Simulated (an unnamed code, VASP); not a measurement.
**Two plane-wave programs on Hf3NbO2**

```xyz
6
Lattice="4.2430 0.0000 0.0000 -2.1215 3.6746 0.0000 0.0000 0.0000 5.3133" Properties=species:S:1:pos:R:3 pbc="T T T"
Hf    0.0000    2.4497    3.8457
Hf    2.1215    1.2249    1.4677
Hf    0.0000    0.0000    0.0000
Nb    0.0000    0.0000    2.6567
O     0.0000    2.4497    1.1644
O     2.1215    1.2249    4.1490
```

Change from the starting cell: species swapped into the Sn2Pd3Au type (P-3m1, No. 164).

Alike in both runs: task relaxation of cell and atoms; functional PBE; k mesh 6 × 6 × 4; occupations gaussian, width 0.1 eV; no spin polarisation.

```csv
,VASP,unnamed code
version,VASP 6.6.1,unnamed code
potentials or method,"VASP PAW PBE potentials, release 64 (Hf_pv, Nb_sv, O), cutoff 600 eV","scalar-relativistic, plane waves, PAW"
valence electrons in the cell,55,103
```

|  | VASP | unnamed code | unnamed code less VASP |
| --- | --- | --- | --- |
| gap on the k mesh at the Fermi level, each at its own relaxed structure (eV) | none | none | - |
| relaxed volume (Å³/atom) | 16.65 | 17.25 | +0.598 |
| relaxed cell length with the largest relative difference (Å) | 8.685 | 10.638 | +1.9529 |

A gap of «none» marks a metal or a gap that the smearing closes. One of these differences is far larger than is usual between the two programs; its cause wasn't traced. VASP's potentials hold 55 valence electrons a cell and the unnamed code's 103, so a difference there can come from the potentials and not from the codes.

Spin-orbit coupling is off throughout. Noted on VASP's run: the volume moved by over 15 %.

Time and hardware:

- unnamed code: 5.8 min of wall time on 1 thread of an Arm Neoverse V2, started by `dft run input.yaml --threads 1 --pin off --max-ram 2560MiB --backend cpu --events-out ev --progress --plain --runs-dir out`.

Each time is that of a single run on a shared host, so it is rough. The unnamed code's time covers its whole relaxation, of 37 steps. The unnamed code was a development build.
